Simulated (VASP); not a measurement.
Write the native input for VASP 6.6.1 that does the following.

| Property | Result |
| --- | --- |
| Task | single point |
| Functional | PBEsol |
| Potentials or basis | VASP PAW PBE potentials, release 64 (Ga_d, Al, O) |
| Cutoff | 700 eV |
| k mesh | 1 × 1 × 1, shifted |
| Occupations | fermi-dirac, width 0.05 eV |
| Spin | no spin polarisation |
| Dipole correction | no |
| Further INCAR settings | LREAL = Auto; ALGO = Normal; EDIFF = 1e-06; NBANDS = 534; ISYM = -1 |

The structure of AlGa3O6 lies in POSCAR:

```
AlGa3O6
1.0
   12.1602250023      0.0000000000     -0.0067928078
    0.0000000000      9.0357504940      0.0000000000
   -2.7455383844      0.0000000000     11.2005035031
Ga Al O
36 12 72
Direct
    0.4066050000      0.1670220000      0.1027730000
    0.4132980000      0.1688640000      0.6031870000
    0.4088230000      0.4985900000      0.1029000000
    0.4090350000      0.8333790000      0.1025770000
    0.1584590000      0.1665750000      0.6569300000
    0.1581980000      0.4993610000      0.1553210000
    0.1584920000      0.4993470000      0.6571080000
    0.1581190000      0.8338240000      0.1548260000
    0.1586760000      0.8331420000      0.6570960000
    0.0887700000      0.0018180000      0.3960880000
    0.0863020000      0.9993300000      0.8972840000
    0.0898230000      0.3308270000      0.3961350000
    0.0858760000      0.3339800000      0.8971040000
    0.0899060000      0.6662920000      0.3972090000
    0.9077040000      0.0019820000      0.0998090000
    0.9074440000      0.0006780000      0.6013620000
    0.9084960000      0.3313440000      0.0999610000
    0.9055630000      0.3323410000      0.6013510000
    0.9062910000      0.6665570000      0.0988060000
    0.9065060000      0.6660590000      0.6034120000
    0.6592630000      0.0002800000      0.1596780000
    0.6579780000      0.9980590000      0.6552680000
    0.6599190000      0.3324050000      0.1581350000
    0.6592530000      0.6661930000      0.1594680000
    0.3426660000      0.9997270000      0.3458730000
    0.3415400000      0.9994880000      0.8420090000
    0.3411630000      0.3334320000      0.8422090000
    0.3427520000      0.6647790000      0.3471300000
    0.3405060000      0.6660280000      0.8414060000
    0.5903690000      0.1671130000      0.3984390000
    0.5929580000      0.1668620000      0.8981450000
    0.5896140000      0.4991830000      0.4007800000
    0.5937020000      0.4998380000      0.8980300000
    0.5938170000      0.8324930000      0.8985610000
    0.8406560000      0.4978360000      0.3435110000
    0.8399450000      0.8345150000      0.3436880000
    0.4132730000      0.5000140000      0.6036990000
    0.4121570000      0.8301060000      0.6047020000
    0.1593050000      0.1670020000      0.1599030000
    0.0864780000      0.6664080000      0.8951240000
    0.6590650000      0.3354630000      0.6609780000
    0.6575510000      0.6653800000      0.6588810000
    0.3408620000      0.3333340000      0.3419640000
    0.5914660000      0.8317940000      0.3995450000
    0.8399320000      0.1665340000      0.3407400000
    0.8389970000      0.1671820000      0.8403070000
    0.8404500000      0.5004470000      0.8401800000
    0.8404980000      0.8320970000      0.8404160000
    0.3398220000      0.1723250000      0.4446730000
    0.3328710000      0.1661570000      0.9447690000
    0.3429270000      0.4930830000      0.4496080000
    0.3323970000      0.4996930000      0.9452020000
    0.3389610000      0.8324040000      0.4519690000
    0.3332610000      0.8331660000      0.9448980000
    0.3237620000      0.1712590000      0.2190780000
    0.3280930000      0.1667940000      0.7186050000
    0.3269520000      0.4944470000      0.2211050000
    0.3297310000      0.5003040000      0.7148690000
    0.3259570000      0.8332850000      0.2193870000
    0.3294000000      0.8318200000      0.7157520000
    0.9978480000      0.1666330000      0.3717860000
    0.9964720000      0.1664680000      0.8682560000
    0.0029290000      0.4988700000      0.3721110000
    0.9999580000      0.5055900000      0.8701670000
    0.0025010000      0.8334220000      0.3722730000
    0.0002040000      0.8276130000      0.8706900000
    0.1630000000      0.0063900000      0.0554870000
    0.1662980000      0.0003620000      0.5534180000
    0.1617460000      0.3273440000      0.0555050000
    0.1664230000      0.3325170000      0.5536760000
    0.1602090000      0.6662940000      0.0480930000
    0.1667310000      0.6661070000      0.5546150000
    0.8321700000      0.0062560000      0.4436420000
    0.8359810000      0.9995590000      0.9396140000
    0.8324390000      0.3267220000      0.4430670000
    0.8375380000      0.3339410000      0.9400000000
    0.8309720000      0.6658730000      0.4457340000
    0.8350780000      0.6663230000      0.9394530000
    0.1731530000      0.0058370000      0.2804730000
    0.1716730000      0.9988890000      0.7811650000
    0.1764220000      0.3279450000      0.2826940000
    0.1716670000      0.3340810000      0.7814720000
    0.1744240000      0.6656620000      0.2816930000
    0.1697150000      0.6662750000      0.7840280000
    0.8281980000      0.0051190000      0.2209440000
    0.8262590000      0.9985710000      0.7208450000
    0.8286250000      0.3269960000      0.2204660000
    0.8235710000      0.3346390000      0.7196830000
    0.8268840000      0.6669040000      0.2194630000
    0.8230140000      0.6661460000      0.7196260000
    0.4962680000      0.0010200000      0.1287010000
    0.4947200000      0.9940690000      0.6290390000
    0.4972200000      0.3321010000      0.1264950000
    0.5001230000      0.3394380000      0.6323670000
    0.4964680000      0.6658730000      0.1277010000
    0.4957900000      0.6656450000      0.6288740000
    0.5075930000      0.9940090000      0.3748050000
    0.5054950000      0.9993830000      0.8723540000
    0.4994880000      0.3327810000      0.3689270000
    0.5046530000      0.3335930000      0.8736870000
    0.5062300000      0.6713650000      0.3720220000
    0.5047220000      0.6661930000      0.8738100000
    0.6697350000      0.1657070000      0.0551770000
    0.6615980000      0.1733760000      0.5582300000
    0.6704340000      0.4996510000      0.0555740000
    0.6619850000      0.4996820000      0.5601150000
    0.6690730000      0.8335500000      0.0566690000
    0.6606550000      0.8255420000      0.5534560000
    0.6760150000      0.1666820000      0.2839170000
    0.6764910000      0.1721720000      0.7816760000
    0.6722480000      0.4982940000      0.2825020000
    0.6759500000      0.5005400000      0.7800890000
    0.6708610000      0.8338630000      0.2857130000
    0.6761160000      0.8272370000      0.7807760000
    0.0003590000      0.1663960000      0.1287940000
    0.9956560000      0.1670480000      0.6289150000
    0.9953850000      0.4998290000      0.1286180000
    0.9945460000      0.4989450000      0.6266280000
    0.9951200000      0.8336650000      0.1278640000
    0.9948590000      0.8331050000      0.6265750000
```

One way to write it, as run:

INCAR

```
SYSTEM = AlGa3O6
  PREC = Accurate
  ENCUT = 700
  EDIFF = 1E-6
  ISMEAR = -1
  SIGMA = 0.05
  LREAL = Auto
  LASPH = .TRUE.
  NELM = 120
  ALGO = Normal
  ISIF = 2
  LWAVE = .FALSE.
  LCHARG = .FALSE.
  GGA = PS
  NBANDS = 534
  ISYM = -1
  GGA_COMPAT = .FALSE.
  KPAR = 1
```

KPOINTS

```
explicit points
1
Reciprocal
  0.25000000   0.25000000   0.25000000 1
```

Potentials or basis: VASP PAW PBE potentials, release 64 (Ga_d, Al, O).

Command:

```console
$ cat potpaw_PBE.64/Ga_d/POTCAR potpaw_PBE.64/Al/POTCAR potpaw_PBE.64/O/POTCAR > POTCAR
$ mpirun -np 4 vasp_std > vasp.out
```

Results of the run:

```
Pressure               : -0.1 GPa
Largest force          : 0.049 eV/Å
Band gap on the k mesh : 3.54 eV
```

Caveat: the PAW data sets were made with another functional, which shifts forces and pressure a little; a shifted mesh leaves out Γ, where band edges can lie.

Run time: 13 min on 4 MPI ranks on Intel(R) Xeon(R) Platinum 8559C (Emerald Rapids), on a shared host, peak memory 0.73 GiB a rank.
